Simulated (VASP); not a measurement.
# Na2V2Te3 (P-6m2) in VASP: single point with PBE

Aim: the single point of Na2V2Te3 with PBE.

All numbers are computed with VASP 6.6.1; they aren't measurements. Logs are shortened: lines on timing, memory, paths and dates and some standing lists are left out, and cuts for length are marked.

**1. The cell of the first run**

It takes space group P-6m2 (No. 187, hexagonal). Conventional cell: a = 4.644 Å, b = 4.644 Å, c = 9.601 Å, α = 90.00°, β = 90.00°, γ = 120.00°. Na (site symmetry 3m) has 6 Te at 2.97 to 3.28 Å and 6 V at 3.28 to 3.96 Å and 1 Na at 3.79 Å within 4.0 Å. Within 3.5 Å of V (site symmetry -6m2) lie 5 Te at 2.68 to 3.16 Å and 6 Na at 3.28 Å. Within 4.1 Å of V (site symmetry -6m2) lie 6 Te at 3.14 Å and 6 Na at 3.96 Å. Te (site symmetry 3m) has 3 Na at 2.97 Å and 4 V at 3.14 to 3.16 Å and 1 Te at 3.28 Å within 3.9 Å. Te (site symmetry -6m2) has 3 V at 2.68 Å and 6 Na at 3.28 Å within 3.5 Å.

The cell was generated, and may not be a known phase.

**2. Single point, PBE, collinear spin, ferromagnetic start**

File INCAR:

```
  PREC = Accurate
  ENCUT = 520
  EDIFF = 1E-6
  ISMEAR = 0
  SIGMA = 0.2
  LREAL = F
  LASPH = T
  NELM = 150
  ALGO = Normal
  ISIF = 2
  LWAVE = F
  LCHARG = T
  ISPIN = 2
  MAGMOM = 0 0 2 2 0 0 0
  LORBIT = 11
  LMAXMIX = 4
  GGA = PE
  LELF = T
  LVHAR = T
  NBANDS = 42
```

File KPOINTS:

```
regular mesh
0
Gamma
  4 4 2
```

File POSCAR:

```
Na2V2Te3
1.0
    4.6444256437      0.0000000029      0.0000000000
   -2.3222128244      4.0221905920      0.0000000000
    0.0000000000      0.0000000000      9.6007580561
Na V Te
2 2 3
Direct
    0.6666666667      0.3333333333      0.6971278542
    0.6666666667      0.3333333333      0.3028721458
    0.0000000000      0.0000000000      0.5000000000
    0.3333333333      0.6666666667      0.0000000000
    0.0000000000      0.0000000000      0.1708591204
    0.0000000000      0.0000000000      0.8291408796
    0.3333333333      0.6666666667      0.5000000000
```

Potentials or basis: VASP PAW PBE potentials, release 64 (Na_pv, V_sv, Te).

Command:

```bash
$ cat potpaw_PBE.64/Na_pv/POTCAR potpaw_PBE.64/V_sv/POTCAR potpaw_PBE.64/Te/POTCAR > POTCAR
$ mpirun -np 1 vasp_std > vasp.out
```

OUTCAR:

```text
PREC = Accurate
   ENCUT = 520
   EDIFF = 1E-6
   ISMEAR = 0
   LREAL = F
   LASPH = T
   NELM = 150
   ISIF = 2
   ISPIN = 2
   LORBIT = 11
   GGA = PE

 ion  position               nearest neighbor table
   1  0.667  0.333  0.697-   6 2.97   6 2.97   6 2.97
   2  0.667  0.333  0.303-   5 2.97   5 2.97   5 2.97
   3  0.000  0.000  0.500-   7 2.68   7 2.68   7 2.68   5 3.16   6 3.16
   4  0.333  0.667  0.000-   5 3.14   6 3.14   5 3.14   6 3.14   5 3.14   6 3.14
   5  0.000  0.000  0.171-   2 2.97   2 2.97   2 2.97   4 3.14   4 3.14   4 3.14   3 3.16   6 3.28

   6  0.000  0.000  0.829-   1 2.97   1 2.97   1 2.97   4 3.14   4 3.14   4 3.14   3 3.16   5 3.28

   7  0.333  0.667  0.500-   3 2.68   3 2.68   3 2.68

  LATTYP: Found a hexagonal cell.
 ALAT       =     4.6444256437
 C/A-ratio  =     2.0671572316

  Lattice vectors:

 A1 = (   4.6444256437,   0.0000000029,   0.0000000000)
 A2 = (  -2.3222128244,   4.0221905920,   0.0000000000)
 A3 = (   0.0000000000,   0.0000000000,   9.6007580561)

Analysis of symmetry for initial positions (statically):
=====================================================================
 Subroutine PRICEL returns:
 Original cell was already a primitive cell.

 Routine SETGRP: Setting up the symmetry group for a
 hexagonal supercell.

 Subroutine GETGRP returns: Found 12 space group operations
 (whereof 12 operations were pure point group operations)
 out of a pool of 24 trial point group operations.

The static configuration has the point symmetry D_3h.

Analysis of symmetry for dynamics (positions and initial velocities):
=====================================================================
 Subroutine PRICEL returns:
 Original cell was already a primitive cell.

 Routine SETGRP: Setting up the symmetry group for a
 hexagonal supercell.

 Subroutine GETGRP returns: Found 12 space group operations
 (whereof 12 operations were pure point group operations)
 out of a pool of 24 trial point group operations.

The dynamic configuration has the point symmetry D_3h.

Analysis of structural, dynamic, and magnetic symmetry:
=====================================================================
 Subroutine PRICEL returns:
 Original cell was already a primitive cell.

 Routine SETGRP: Setting up the symmetry group for a
 hexagonal supercell.

 Subroutine GETGRP returns: Found 12 space group operations
 (whereof 12 operations were pure point group operations)
 out of a pool of 24 trial point group operations.

[... 131 lines left out ...]

 number of electron      57.9999992 magnetization       6.0170997

 Free energy of the ion-electron system (eV)
  ---------------------------------------------------
  ext. energy  EPLUGINS =         0.00000000
  ---------------------------------------------------
  free energy    TOTEN  =       -31.16431534 eV

  energy without entropy =      -31.04981063  energy(sigma->0) =      -31.10706299

 E-fermi :   5.4835     XC(G=0):  -9.2500

 val. band max:        5.4754739605   @ k =   0.2500   0.2500   0.5000
 cond. band min:       5.4899169258   @ k =   0.0000   0.0000   0.0000
 fundamental gap:      0.0144429653
 Fermi energy:         5.4835248570

 spin component 1

 k-point     1 :       0.0000    0.0000    0.0000
  band No.  band energies     occupation
      1     -59.6245      1.00000
      2     -59.5038      1.00000
      3     -33.5848      1.00000
      4     -33.4673      1.00000
      5     -33.4673      1.00000
      6     -33.4139      1.00000
[... 341 lines left out ...]
     40       9.5110      0.00000
     41      10.2288      0.00000
 Fermi energy:         5.4835248570

 spin component 2

 k-point     1 :       0.0000    0.0000    0.0000
  band No.  band energies     occupation
      1     -56.9850      1.00000
      2     -56.9088      1.00000
      3     -31.0816      1.00000
      4     -31.0731      1.00000
      5     -30.8212      1.00000
      6     -30.8212      1.00000
[... 341 lines left out ...]
     40      10.1456      0.00000
     41      10.8537      0.00000
 [bands above 41 left out]

------------------------ aborting loop because EDIFF is reached ----------------------------------------

  FORCE on cell =-STRESS in cart. coord.  units (eV):
  Direction    XX          YY          ZZ          XY          YZ          ZX
  --------------------------------------------------------------------------------------
  -------------------------------------------------------------------------------------
  Total        0.1748703      0.1748703      0.0456435     -0.0000000      0.0000000      0.0000000
  in kB        1.5621630      1.5621630      0.4077458     -0.0000000      0.0000000      0.0000000
  external PRESSURE =       1.1773573 kB  Pullay stress =       0.0000000 kB

 VOLUME and BASIS-vectors are now :
 -----------------------------------------------------------------------------
  energy-cutoff  :      520.00
  volume of cell :      179.35
      direct lattice vectors                 reciprocal lattice vectors
     4.644425644  0.000000003  0.000000000     0.215311876  0.124310370  0.000000000
    -2.322212824  4.022190592  0.000000000    -0.000000000  0.248620740  0.000000000
     0.000000000  0.000000000  9.600758056     0.000000000  0.000000000  0.104158442

 POSITION                                       TOTAL-FORCE (eV/Angst)
 -----------------------------------------------------------------------------------
      2.32221      1.34073      6.69296         0.000000     -0.000000      0.034005
      2.32221      1.34073      2.90780         0.000000     -0.000000     -0.034005
      0.00000      0.00000      4.80038         0.000000      0.000000      0.000000
     -0.00000      2.68146      0.00000        -0.000000      0.000000      0.000000
      0.00000      0.00000      1.64038         0.000000      0.000000     -0.012990
      0.00000      0.00000      7.96038         0.000000      0.000000      0.012990
     -0.00000      2.68146      4.80038         0.000000      0.000000      0.000000
 -----------------------------------------------------------------------------------
    total drift:                                0.000000     -0.000000      0.000000

  FREE ENERGIE OF THE ION-ELECTRON SYSTEM (eV)
  ---------------------------------------------------
  free  energy   TOTEN  =       -31.1643153395 eV

  energy  without entropy=      -31.0498106322  energy(sigma->0) =      -31.10706299

 total charge

# of ion       s       p       d       tot
------------------------------------------
    1        0.069   5.996   0.000   6.065
    2        0.069   5.996   0.000   6.065
    3        2.196   6.108   3.127  11.431
    4        2.137   6.040   3.045  11.222
    5        1.361   2.023   0.022   3.407
    6        1.361   2.023   0.022   3.407
    7        1.339   2.107   0.045   3.491
--------------------------------------------------
tot          8.533  30.293   6.261  45.087

 magnetization (x)

# of ion       s       p       d       tot
------------------------------------------
    1        0.003   0.003   0.000   0.006
    2        0.003   0.003   0.000   0.006
    3        0.045   0.032   2.543   2.620
    4        0.041   0.021   2.699   2.762
    5       -0.002  -0.158   0.008  -0.151
    6       -0.002  -0.158   0.008  -0.151
    7       -0.011  -0.127   0.034  -0.105
--------------------------------------------------
tot          0.078  -0.382   5.292   4.988
```

Run time: 4 min. Hardware: 1 thread of AMD EPYC 7R43 (Zen 3), shared host; peak memory 0.38 GiB.

Results:

```yaml
Free_energy: -31.1643 eV
Pressure: 0.1 GPa
Largest_force: 0.034 eV/Å
Band_gap_on_the_k_mesh: zero (filled and empty bands overlap)
Net_moment: 6.02 μB per cell
Site_moments: Na +0.01; V +2.62, +2.76; Te -0.15, -0.10 (each value once) μB
Valence_electrons_inside_the_program's_atomic_spheres: Na 6.07; V 11.43, 11.22; Te 3.41, 3.49 (each value once)
```

Forces on the atoms (eV/Å):
```
Na   0.000  0.000  0.034
Na   0.000  0.000 -0.034
V    0.000  0.000  0.000
V    0.000  0.000  0.000
Te   0.000  0.000 -0.013
Te   0.000  0.000  0.013
Te   0.000  0.000  0.000
```

Levels at points of the mesh, in eV from the Fermi level:
Spin up:
| k point | band 29 | band 30 | band 31 | band 32 | band 33 | band 34 | band 35 | band 36 |
| --- | --- | --- | --- | --- | --- | --- | --- | --- |
| (0.00, 0.00, 0.00) | 0.01 | 0.14 | 0.14 | 0.15 | 0.34 | 0.34 | 0.77 | 1.35 |
| (0.50, 0.00, 0.00) | -0.89 | -0.55 | -0.50 | -0.30 | -0.05 | 0.48 | 0.71 | 0.79 |
| (0.00, 0.00, 0.50) | -0.80 | 0.11 | 0.11 | 0.36 | 0.36 | 0.44 | 1.38 | 1.38 |
| (0.50, 0.00, 0.50) | -0.88 | -0.53 | -0.48 | -0.31 | 0.01 | 0.07 | 0.76 | 1.69 |
Spin down:
```tsv
k point	band 23	band 24	band 25	band 26	band 27	band 28	band 29	band 30
(0.00, 0.00, 0.00)	-2.21	-1.55	-1.55	-0.09	1.23	1.43	1.43	1.59
(0.50, 0.00, 0.00)	-2.29	-2.13	-2.10	-1.21	0.59	1.08	1.30	1.65
(0.00, 0.00, 0.50)	-2.00	-1.79	-1.46	-1.46	1.42	1.42	1.44	1.65
(0.50, 0.00, 0.50)	-2.59	-2.42	-1.86	-1.40	0.68	1.18	1.32	1.64
```

Caveat: the k points lie up to 0.39 Å⁻¹ apart; spin-orbit coupling is left out, which moves the levels of the heavy elements.
